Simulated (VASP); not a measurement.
Input of a VASP 6.6.1 run:

POSCAR

```
SiO2
1.0
    3.9784805890      2.2969768390      2.6161739120
   -3.9784805890      2.2969768390      2.6161739120
    0.0000000000     -4.5939536780      2.6161739120
Si O
3 6
Direct
    0.7153292558      0.2846707442      0.5000000000
    0.5000000000      0.7153292558      0.2846707442
    0.2846707442      0.5000000000      0.7153292558
    0.3095753399      0.6904246601      0.5000000000
    0.5000000000      0.3095753399      0.6904246601
    0.6904246601      0.5000000000      0.3095753399
    1.0000000000      0.3339617707      0.6660382293
    0.6660382293      0.0000000000      0.3339617707
    0.3339617707      0.6660382293      0.0000000000
```

The input INCAR.step1:

```
  PREC = Accurate
  ENCUT = 660
  ISMEAR = 0
  SIGMA = 0.05
  LREAL = False
  LASPH = True
  NELM = 120
  NBANDS = 34
  GGA = PE
  ALGO = Normal
  EDIFF = 1E-5
  LWAVE = True
  LCHARG = False
  GGA_COMPAT = False
```

The input INCAR.step2:

```
  PREC = Accurate
  ENCUT = 660
  EDIFF = 1E-6
  ISMEAR = 0
  SIGMA = 0.05
  LREAL = False
  LASPH = True
  NELM = 120
  ALGO = Normal
  ISIF = 2
  LWAVE = False
  LCHARG = False
  METAGGA = R2SCAN
  LMIXTAU = True
  NBANDS = 34
  ISTART = 1
  GGA_COMPAT = False
```

The input KPOINTS:

```
Automatic mesh
0
Gamma
  6 6 6
```

Potentials or basis: VASP PAW PBE potentials, release 64 (Si, O).

Run with:

```sh
$ cat potpaw_PBE.64/Si/POTCAR potpaw_PBE.64/O/POTCAR > POTCAR
$ cp INCAR.step1 INCAR
$ mpirun -np 1 vasp_std > vasp.out
$ cp INCAR.step2 INCAR
$ mpirun -np 1 vasp_std > vasp.out
```

(1) Predict the band gap on the k mesh.

(2) Predict the pressure.

Results:

(1) 6.36 eV, indirect (least direct gap 6.37 eV).

(2) 0.0 GPa.

Caveat: the PAW data sets were made with another functional, which shifts forces and pressure a little.

Cost: the r2SCAN single point behind this (9 atoms in its input) took 20 min of wall time on one MPI rank of Intel Xeon 8259CL. The host was shared, so the time is rough.
